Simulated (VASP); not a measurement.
A run of VASP 6.6.1 is set up as follows.

Contents of INCAR:

```
SYSTEM = BN
PREC = Accurate
ENCUT = 600
EDIFF = 1E-6
ISMEAR = 0
SIGMA = 0.01
LREAL = .False.
LASPH = .True.
NELM = 120
ALGO = Normal
ISIF = 2
LWAVE = .False.
LCHARG = .False.
GGA = PE
NBANDS = 16
GGA_COMPAT = .False.
```

KPOINTS

```
Automatic mesh
0
Gamma
  9 9 4
  0 0 0
```

File POSCAR:

```
BN
1.0
    2.5008381595      0.0000000000      0.0000000000
   -1.2504190798      2.1657893769      0.0000000000
    0.0000000000      0.0000000000      6.8931474372
B N
2 2
Direct
    0.3333333333      0.6666666667      0.2500000000
    0.6666666667      0.3333333333      0.7500000000
    0.6666666667      0.3333333333      0.2500000000
    0.3333333333      0.6666666667      0.7500000000
```

Potentials or basis: VASP PAW PBE potentials, release 64 (B, N).

Launch:

```sh
$ cat potpaw_PBE.64/B/POTCAR potpaw_PBE.64/N/POTCAR > POTCAR
$ mpirun -np 1 vasp_std > vasp.out
```

Task: What does it give for the band gap on the k mesh?

Result: 4.45 eV (least direct gap 4.66 eV).

Task: Predict the pressure.

Result: 3.7 GPa.

Stress tensor (GPa, compression positive):
```
4.73 0.00 0.00
0.00 4.73 0.00
0.00 0.00 1.66
```

Caveat: the cell stands under pressure; this functional lacks dispersion, which binds layers or chains, so the pressure and a relaxed spacing across them are unreliable. A k mesh can miss the band edges.

Time and hardware: the PBE single point behind this (4 atoms in its input) took 42 s of wall time on one MPI rank of AMD EPYC 7571. The host was shared with other jobs, which can slow a run.
